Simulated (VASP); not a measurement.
A run of VASP 6.6.1 is set up as follows.

File POSCAR:

```
PbSe
1.0
    0.0000000000      3.0887022216      3.0887022216
    3.0887022216      0.0000000000      3.0887022216
    3.0887022216      3.0887022216      0.0000000000
Pb Se
1 1
Direct
    0.0000000000      0.0000000000      0.0000000000
    0.5000000000      0.5000000000      0.5000000000
```

INCAR.step1

```
SYSTEM = PbSe
PREC = Accurate
ENCUT = 520
EDIFF = 1E-5
ISMEAR = 0
SIGMA = 0.01
LREAL = .False.
LASPH = .True.
NELM = 60
ALGO = Normal
ISIF = 2
LWAVE = .True.
LCHARG = .False.
NBANDS = 17
GGA = PE
```

Contents of INCAR.step2:

```
SYSTEM = PbSe
PREC = Accurate
ENCUT = 520
EDIFF = 1E-6
ISMEAR = 0
SIGMA = 0.01
LREAL = .False.
LASPH = .True.
NELM = 60
ALGO = Normal
ISIF = 2
LWAVE = .False.
LCHARG = .False.
GGA = PE
LHFCALC = .True.
AEXX = 0.25
PRECFOCK = Normal
NBANDS = 17
ISTART = 1
```

KPOINTS

```
regular mesh
0
Gamma
  6 6 6
  0 0 0
```

Potentials or basis: VASP PAW PBE potentials, release 64 (Pb_d, Se).

Run with:

```console
$ cat potpaw_PBE.64/Pb_d/POTCAR potpaw_PBE.64/Se/POTCAR > POTCAR
$ cp INCAR.step1 INCAR
$ mpirun -np 1 vasp_std > vasp.out
$ cp INCAR.step2 INCAR
$ mpirun -np 1 vasp_std > vasp.out
```

Question: Estimate the pressure.

Answer: -0.3 GPa.

Question: Estimate the band gap on the k mesh.

Answer: 1.39 eV.

Caveat: the PAW data sets were made with another functional, which shifts forces and pressure a little; spin-orbit coupling is left out, which moves the levels of the heavy elements. A k mesh can miss the band edges.

Timing: the PBE0 single point behind this (2 atoms in its input) needed 39 min of wall time on one MPI rank of Intel Xeon 6975P-C (Granite Rapids). The host was shared, so the time is rough.
